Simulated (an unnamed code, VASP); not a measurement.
**One calculation of Ti3Al, two programs**

File INCAR:

```
SYSTEM = Ti3Al
  PREC = Accurate
  ENCUT = 520
  EDIFF = 1E-7
  ISMEAR = 0
  SIGMA = 0.15
  LREAL = .FALSE.
  LASPH = .TRUE.
  NELM = 60
  ALGO = Fast
  ISIF = 2
  LWAVE = .FALSE.
  LCHARG = .FALSE.
  GGA = PE
  NBANDS = 28
```

The input KPOINTS:

```
regular mesh
0
G
  15 15 6
  0 0 0
```

File POSCAR:

```
Ti3Al
1.0
    2.9297375378      0.0000000000      0.0000000000
   -1.4648687689      2.5372271341      0.0000000000
    0.0000000000      0.0000000000      9.2315308735
Ti Al
3 1
Direct
    0.6666666667      0.3333333333      0.0000000000
    0.3333333333      0.6666666667      0.7342089107
    0.3333333333      0.6666666667      0.2657910893
    0.6666666667      0.3333333333      0.5000000000
```

Input for the unnamed code:

```yaml
crystal:
  lattice:
    - [2.9297375378, 0.0, 0.0]
    - [-1.4648687689, 2.5372271341, 0.0]
    - [0.0, 0.0, 9.2315308735]
  atoms:
    - { symbol: Ti, position: [0.6666666667, 0.3333333333, 0.0] }
    - { symbol: Ti, position: [0.3333333333, 0.6666666667, 0.7342089107] }
    - { symbol: Ti, position: [0.3333333333, 0.6666666667, 0.2657910893] }
    - { symbol: Al, position: [0.6666666667, 0.3333333333, 0.5] }
basis:
  ecutwfc: 520.0
kpoints:
  mp_grid: { grid: [15, 15, 6] }
hamiltonian:
  xc: pbe
  pseudopotentials: { kind: paw, paw: { folder: soft_1 } }
scf:
  occupations: { method: gaussian, width: 0.15 }
output:
  forces: true
  stress: true
  eigenvalues: true
```

Alike in both runs: task single point; functional PBE; k mesh 15 × 15 × 6; occupations gaussian, width 0.15 eV; no spin polarisation.

|  | VASP | unnamed code |
| --- | --- | --- |
| version | VASP 6.6.1 | unnamed code |
| potentials or method | VASP PAW PBE potentials, release 64 (Ti_sv, Al) | scalar-relativistic, plane waves, PAW |
| plane-wave cutoff (eV) | 520 | 520 |
| valence electrons in the cell | 39 | 39 |

|  | VASP | unnamed code | unnamed code less VASP |
| --- | --- | --- | --- |
| gap on the k mesh at the Fermi level (eV) | none | none | - |
| pressure (GPa) | 0.5 | 0.6 | +0.07 |
| traceless stress, the component that is largest in VASP (GPa) | 2.16 | 2.12 | -0.037 |
| rms of the force components (eV/Å) | 0.453 | 0.450 | -0.0033 |

Atom by atom the forces differ by 0.003 eV/Å (rms over components). A gap of «none» marks a metal or a gap that the smearing closes. The functional is the same, so the differences come from potentials, cutoffs and numerics.

How long it took:

|  | unnamed code | VASP |
| --- | --- | --- |
| wall time | 18 s | not given |
| run on | 2 threads | 1 core |
| processor | Arm Neoverse N1 | Intel Xeon 8259CL |
| launch command | `dft run input.yaml --threads 2 --pin off --max-ram 4096MiB --backend cpu --events-out ev --progress --plain --runs-dir out` | `mpirun -np 1 vasp_std > vasp.out` |

Each time is that of a single run on a shared host, so it is rough. A time includes anything else that the run computed. The unnamed code was a development build. These times show the scale of the cost.
